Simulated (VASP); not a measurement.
A run of VASP 6.6.1 is set up as follows.

File INCAR:

```
PREC = Accurate
ENCUT = 400
EDIFF = 1E-6
ISMEAR = 0
SIGMA = 0.1
LREAL = F
LASPH = T
NELM = 120
ALGO = Normal
ISIF = 2
LWAVE = F
LCHARG = F
LDIPOL = T
IDIPOL = 3
DIPOL = 0.5 0.5 0.500
GGA = PE
IVDW = 12
NBANDS = 15
GGA_COMPAT = F
NELMDL = -8
```

File KPOINTS:

```
regular mesh
0
Gamma
  12 12 1
```

The input POSCAR:

```
SiTe2
1.0
    3.7051331487      0.0000000000      0.0000000000
   -1.8525665743      3.0559423154      0.0000000000
    0.0000000000      0.0000000000     32.0000000000
Si Te
1 2
Direct
   -0.0043225997     -0.0086451995      0.5000000000
    0.3354946332      0.6709892664      0.5585140172
    0.3354946332      0.6709892664      0.4414859828
```

Potentials or basis: VASP PAW PBE potentials, release 64 (Si, Te).

Launch:

```console
$ cat potpaw_PBE.64/Si/POTCAR potpaw_PBE.64/Te/POTCAR > POTCAR
$ mpirun -np 1 vasp_std > vasp.out
```

**Question.** What does it give for the dispersion energy per atom?

**Answer.** -0.318 eV.

**Question.** Predict the band gap on the k mesh.

**Answer.** Zero (bands 8 and 9 overlap by 2.07 eV).

**Question.** Estimate the largest force.

**Answer.** 0.012 eV/Å.

Forces in eV/Å, atoms in the order of the input:
```
Si   0.000 -0.001  0.000
Te   0.000  0.000  0.012
Te   0.000  0.000 -0.012
```

Caveat: the cell differs from its parent crystal (strain along x +0.050, then relaxed in part); spin-orbit coupling is left out, which moves the levels of the heavy elements.

The PBE+D3(BJ) single point behind this (3 atoms in its input) needed 2.7 min (wall time) on one MPI rank of Intel Xeon 8481C. The host was shared with other jobs.
